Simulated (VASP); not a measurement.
A run of VASP 6.6.1 is set up as follows.

INCAR

```
PREC = Accurate
ENCUT = 400
EDIFF = 1E-6
ISMEAR = -1
SIGMA = 0.05
LREAL = F
LASPH = T
NELM = 120
ALGO = Normal
ISIF = 2
LWAVE = F
LCHARG = T
GGA = PE
LELF = T
LVHAR = T
NBANDS = 52
GGA_COMPAT = F
```

The input KPOINTS:

```
Automatic mesh
0
Gamma
  2 2 4
```

POSCAR

```
Y3Tl4
1.0
    7.7226640000      3.8558090000      0.0260070000
    0.0146800000      7.6822600000     -0.0097300000
    0.0154360000     -0.0048650000      3.8630930000
Y Tl
3 4
Direct
    0.2686446440      0.6153998528      0.4783369697
    0.7239315893      0.3667610676      0.5006817843
    0.7059852915      0.8859550356      0.5515667842
    0.9766815354      0.9796604973      0.0082437932
    0.0153395669      0.5154214054      0.0371399586
    0.4974087312      0.2385509853      0.0170102020
    0.4974504835      0.7432356505      0.9366001513
```

Potentials or basis: VASP PAW PBE potentials, release 64 (Y_sv, Tl_d).

Run with:

```bash
$ cat potpaw_PBE.64/Y_sv/POTCAR potpaw_PBE.64/Tl_d/POTCAR > POTCAR
$ mpirun -np 1 vasp_std > vasp.out
```

Question: What does it give for the largest force?

Answer: 1.210 eV/Å.

Question: Predict the band gap on the k mesh.

Answer: Zero (an odd number of electrons rules out a gap without spin polarisation).

Question: What does it give for the pressure?

Answer: -0.8 GPa.

Stress tensor (GPa, compression positive):
```
-1.49  0.89 -0.71
 0.89 -0.30  0.26
-0.71  0.26 -0.57
```

Caveat: the k points lie up to 0.46 Å⁻¹ apart, too coarse for converged energies and pressures of a metal; spin-orbit coupling is left out, which moves the levels of the heavy elements; forces of over 1 eV/Å act on the atoms, so gaps and moduli don't describe the material at rest.

Time and hardware: the PBE single point behind this (7 atoms in its input) took 2.4 min (wall time) on one MPI rank of Intel Xeon Platinum 8259CL (Skylake/Cascade Lake). The host was shared with other jobs, which can slow a run.
